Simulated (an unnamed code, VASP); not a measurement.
## ReOs in VASP and in the unnamed code

File INCAR:

```
ALGO = Normal ; EDIFF = 1E-8
ENCUT = 420 ; GGA_COMPAT = F
ISIF = 2 ; ISMEAR = -1
LASPH = T ; LCHARG = F
LEFG = T ; LREAL = F
LWAVE = F ; NBANDS = 22
NELM = 120 ; PREC = Accurate
SIGMA = 0.05
```

The input KPOINTS:

```
k-points
0
Gamma
  12 12 7
```

File POSCAR:

```
ReOs
1.0
    2.7573303527      0.0000000000      0.0000000000
   -1.3786651764      2.3879181321      0.0000000000
    0.0000000000      0.0000000000      4.3824281800
Re Os
1 1
Direct
    0.5266666667      0.2633333333      0.3950000000
    0.1400000000      0.0700000000      0.1050000000
```

Input for the unnamed code:

```yaml
crystal:
  lattice:
    - [2.7573303527, 0.0, 0.0]
    - [-1.3786651764, 2.3879181321, 0.0]
    - [0.0, 0.0, 4.38242818]
  atoms:
    - { symbol: Re, position: [0.5266666667, 0.2633333333, 0.395] }
    - { symbol: Os, position: [0.14, 0.07, 0.105] }
kpoints:
  mp_grid: { grid: [12, 12, 7] }
scf:
  occupations: { method: fermi_dirac, width: 0.05 }
hamiltonian:
  xc: lda
  pseudopotentials: { kind: paw }
output:
  forces: true
  stress: true
  eigenvalues: true
  efg: { contact_densities: true }
  populations: true
```

Change from the starting cell: shortest bond scaled by 0.58, PAW files.

Alike in both runs: task electric field gradients; functional LDA; k mesh 12 × 12 × 7; occupations fermi-dirac, width 0.05 eV; no spin polarisation.

```csv
,VASP,unnamed code
version,VASP 6.6.1,unnamed code
potentials or method,"VASP PAW LDA potentials, release 64 (Re_sv_GW, Os_sv_GW)","PAW with the unnamed code's default frozen-core files, scalar-relativistic"
plane-wave cutoff (eV),420,420
valence electrons in the cell,31,31
```

VASP gave:

```
rms of the force components (eV/Å)                   : 60.085
size of Vzz on the site where it differs most (V/Å²) : 520.3
```

Q: Estimate the unnamed code's values.

A: rms of the force components (eV/Å): 57.117; size of Vzz on the site where it differs most (V/Å²): 679.3.

LDA's correlation is that of Perdew and Zunger in VASP and of Perdew and Wang (1992) in the unnamed code. Atom by atom the forces differ by 2.968 eV/Å (rms over components).

Neither program's run includes spin-orbit coupling. Noted on VASP's run: the cell as given lies far from equilibrium.

How long it took:

- unnamed code: 17 s of wall time on 1 thread of an Arm Neoverse V2, started by `dft run input.yaml --threads 1 --pin off --max-ram 2048MiB --backend cpu --events-out ev --progress --plain --runs-dir out`.

Each time is that of a single run on a shared host, so it is rough. A time includes anything else that the run computed. The unnamed code was a development build.
